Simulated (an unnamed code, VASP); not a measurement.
CsCl: VASP beside the unnamed code

```xyz
2
Lattice="0.0000 3.5021 3.5021 3.5021 0.0000 3.5021 3.5021 3.5021 0.0000" Properties=species:S:1:pos:R:3 pbc="T T T"
Cs    0.0000    0.0000    0.0000
Cl    3.5021    3.5021    3.5021
```

Alike in both runs: task single point; functional r2SCAN; k mesh 6 × 6 × 6; no spin polarisation.

```csv
,VASP,unnamed code
version,VASP 6.6.1,unnamed code
potentials or method,"VASP PAW PBE potentials, release 64 (Cs_sv, Cl)","plane waves, PAW"
plane-wave cutoff (eV),550,500
occupations,"gaussian, width 0.01 eV",fixed
valence electrons in the cell,16,16
```

|  | VASP | unnamed code | unnamed code less VASP |
| --- | --- | --- | --- |
| gap on the k mesh at the Fermi level (eV) | 5.47 | 5.49 | +0.014 |
| pressure (GPa) | 0.0 | 0.0 | -0.02 |

VASP's potentials were made for PBE, not for r2SCAN.

Neither program's run includes spin-orbit coupling.

How long it took:

|  | VASP | unnamed code |
| --- | --- | --- |
| wall time | not given | 1.6 s |
| run on | 1 core | 4 threads |
| processor | Intel Xeon Platinum 8259CL (Skylake/Cascade Lake) | Arm Neoverse V1 |
| launch command | `mpirun -np 1 vasp_std > vasp.out` | `dft run input.yaml --threads 4 --pin off --max-ram 5529MiB --backend cpu --events-out ev --progress --plain --runs-dir out` |

Each run was timed once on a host shared with other jobs, which can slow it. A time includes anything else that the run computed. The unnamed code was a development build. These times show the scale of the cost.
